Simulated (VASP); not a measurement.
Here is a VASP 6.6.1 calculation.

Contents of INCAR:

```
  ALGO = Normal
  EDIFF = 1E-6
  ENCUT = 750
  GGA = PS
  GGA_COMPAT = False
  ISIF = 2
  ISMEAR = 0
  LASPH = True
  LCHARG = True
  LELF = True
  LREAL = False
  LVHAR = True
  LWAVE = False
  NBANDS = 13
  NELM = 120
  PREC = Accurate
  SIGMA = 0.02
```

The input KPOINTS:

```
k-points
0
Gamma
  8 8 8
```

POSCAR

```
Li2S
1.0
    0.0000000000      2.8276120338      2.8276120338
    2.8276120338      0.0000000000      2.8276120338
    2.8276120338      2.8276120338      0.0000000000
Li S
2 1
Direct
    0.7500000000      0.7500000000      0.7500000000
    0.2500000000      0.2500000000      0.2500000000
    0.0000000000      0.0000000000      0.0000000000
```

Potentials or basis: VASP PAW PBE potentials, release 64 (Li_sv, S).

The run is started by

```sh
$ cat potpaw_PBE.64/Li_sv/POTCAR potpaw_PBE.64/S/POTCAR > POTCAR
$ mpirun -np 1 vasp_std > vasp.out
```

Task: What does it give for the band gap on the k mesh?

Result: 3.20 eV (least direct gap 4.21 eV).

Task: What does it give for the pressure?

Result: -0.1 GPa.

Caveat: the PAW data sets were made with another functional, which shifts forces and pressure a little. A k mesh can miss the band edges.

Timing: the PBEsol single point behind this (3 atoms in its input) took 24 s (wall time) on one MPI rank of AMD EPYC 7R13 (Zen 3). The host was shared, so the time is rough.
